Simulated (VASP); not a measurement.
TePt, 2 atoms in the cell. Symmetry: F-43m, No. 216, cubic system. The conventional cell has a = 5.746 Å, b = 5.746 Å, c = 5.746 Å, α = 90.00°, β = 90.00°, γ = 90.00°. Te (site symmetry -43m) has 4 Pt at 2.49 Å within 3.3 Å. Pt (site symmetry -43m) has 4 Te at 2.49 Å within 3.3 Å. 

| Property | Result |
| --- | --- |
| Program | VASP 6.6.1 |
| Task | single point |
| Functional | PBE |
| Potentials or basis | VASP PAW PBE potentials, release 64 (Te, Pt) |
| Cutoff | 400 eV |
| k mesh | 8 × 8 × 8 |
| Occupations | fermi-dirac, width 0.05 eV |
| Spin | no spin polarisation |
| Dipole correction | no |
| k mesh for the DOS | 12 × 12 × 12 |
| Occupations for the DOS | tetrahedron |
| Further INCAR settings | ALGO = Normal; EDIFF = 1e-06; NBANDS = 15 |

Potentials or basis: VASP PAW PBE potentials, release 64 (Te, Pt).

Command:

```console
$ cat potpaw_PBE.64/Te/POTCAR potpaw_PBE.64/Pt/POTCAR > POTCAR
$ cp INCAR.step1 INCAR
$ cp KPOINTS.step1 KPOINTS
$ mpirun -np 1 vasp_std > vasp.out
$ cp INCAR.step2 INCAR
$ cp KPOINTS.step2 KPOINTS
$ mpirun -np 1 vasp_std > vasp.out
```

Hardware: 1 thread of AMD EPYC 9R45 96-Core Processor (Zen 5) (shared host).

Q: Estimate the wall time of this run.

A: Wall time 23 s on 1 thread of AMD EPYC 9R45 96-Core Processor (Zen 5), on a shared host, peak memory 0.14 GiB. Counts: k points 72.
